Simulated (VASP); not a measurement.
Wanted: the native input for a VASP 6.6.1 run.

| Item | Value |
| --- | --- |
| Task | single point |
| Functional | PBE |
| Potentials or basis | VASP PAW PBE potentials, release 64 (Hf_pv, Ti_sv, O) |
| Cutoff | 600 eV |
| k mesh | 4 × 4 × 4 |
| Occupations | gaussian, width 0.02 eV |
| Spin | no spin polarisation |
| Dipole correction | no |
| Further INCAR settings | ALGO = Normal; EDIFF = 1e-06; NBANDS = 44 |

The structure of Hf2TiO6 lies in POSCAR:

```
Hf2TiO6
1.0
    5.1612260124     -3.0575463217      0.0000000000
    5.1612260124      3.0575463217      0.0000000000
   -0.0356278085      0.0000000000      6.6380332028
Hf Ti O
2 1 6
Direct
    0.4978534708      0.9983310103      0.6715028752
    0.0016689897      0.5021465292      0.3284971248
    0.5003915749      0.4996084251      0.0000000000
    0.4291474079      0.7688878330      0.8369097749
    0.7896448359      0.7913477850      0.5006724043
    0.7766598047      0.4351304659      0.1538916175
    0.2311121670      0.5708525921      0.1630902251
    0.2086522150      0.2103551641      0.4993275957
    0.5648695341      0.2233401953      0.8461083825
```

One way to write it, as run:

INCAR

```
SYSTEM = Hf2TiO6
  PREC = Accurate
  ENCUT = 600
  EDIFF = 1E-6
  ISMEAR = 0
  SIGMA = 0.02
  LREAL = .False.
  LASPH = .True.
  NELM = 120
  ALGO = Normal
  ISIF = 2
  LWAVE = .False.
  LCHARG = .False.
  GGA = PE
  NBANDS = 44
  GGA_COMPAT = .False.
```

KPOINTS

```
Automatic mesh
0
Gamma
  4 4 4
  0 0 0
```

Potentials or basis: VASP PAW PBE potentials, release 64 (Hf_pv, Ti_sv, O).

Run with:

```sh
$ cat potpaw_PBE.64/Hf_pv/POTCAR potpaw_PBE.64/Ti_sv/POTCAR potpaw_PBE.64/O/POTCAR > POTCAR
$ mpirun -np 1 vasp_std > vasp.out
```

Results of the run:

| Quantity | Value |
| --- | --- |
| Pressure | -0.5 GPa |
| Largest force | 0.191 eV/Å |
| Band gap on the k mesh | 4.23 eV (least direct gap 4.35 eV) |

Caveat: spin-orbit coupling is left out, which moves the levels of the heavy elements.

Run time: 9.7 min on 1 thread of AMD EPYC 9755 128-Core Processor, on a shared host, peak memory 0.46 GiB.
